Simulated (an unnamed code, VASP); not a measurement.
**Two plane-wave programs on Nb2SnTe3**

```
Nb Sn Te
1.0
     2.77928   -5.45396    0.00000
     2.77928    5.45396    0.00000
     0.00000    0.00000    5.09561
Nb Sn Te
2 1 3
Direct
  0.00000 0.50000 0.50000
  0.50000 0.00000 0.50000
  0.50000 0.50000 0.00000
  0.17726 0.82274 0.00000
  0.82274 0.17726 0.00000
  0.00000 0.00000 0.50000
```

Change from the starting cell: species swapped into the CeGa2Cu3 type (Cmmm, No. 65).

Alike in both runs: task single point; functional PBE; k mesh 4 × 4 × 4; occupations gaussian, width 0.1 eV; collinear spin.

|  | VASP | unnamed code |
| --- | --- | --- |
| version | VASP 6.6.1 | unnamed code |
| potentials or method | VASP PAW PBE potentials, release 64 (Nb_sv, Sn_d, Te) | scalar-relativistic, plane waves, PAW |
| plane-wave cutoff (eV) | 520 | 420 |
| valence electrons in the cell | 58 | 88 |

The unnamed code gave:

```
gap on the k mesh at the Fermi level (eV)                     : none
pressure (GPa)                                                : 0.1
traceless stress, the component that is largest in VASP (GPa) : -0.68
rms of the force components (eV/Å)                            : 0.008
net moment per atom (μB)                                      : 0.14
size of the moment on the site where the two differ most (μB) : 0.26
```

Problem. Which values does VASP return?

Solution. gap on the k mesh at the Fermi level (eV): none; pressure (GPa): 0.0; traceless stress, the component that is largest in VASP (GPa): -0.72; rms of the force components (eV/Å): 0.008; net moment per atom (μB): 0.14; size of the moment on the site where the two differ most (μB): 0.27.

Site moments also hang on the region over which each program counts them. Atom by atom the forces differ by 0.001 eV/Å (rms over components). A gap of «none» marks a metal or a gap that the smearing closes. The functional is the same, so the differences come from potentials, cutoffs and numerics. VASP's potentials hold 58 valence electrons a cell and the unnamed code's 88, so a difference there can come from the potentials and not from the codes.

Neither program's run includes spin-orbit coupling.

Run times:

|  | VASP | unnamed code |
| --- | --- | --- |
| wall time | not given | 48 s |
| run on | 1 core | 1 thread |
| processor | Intel Xeon 6975P-C (Granite Rapids) | Arm Neoverse V1 |
| launch command | `mpirun -np 1 vasp_std > vasp.out` | `dft run input.yaml --threads 1 --pin off --max-ram 2560MiB --backend cpu --events-out ev --progress --plain --runs-dir out` |

Each run was timed once on a host shared with other jobs, which can slow it. A time includes anything else that the run computed. The unnamed code was a development build.
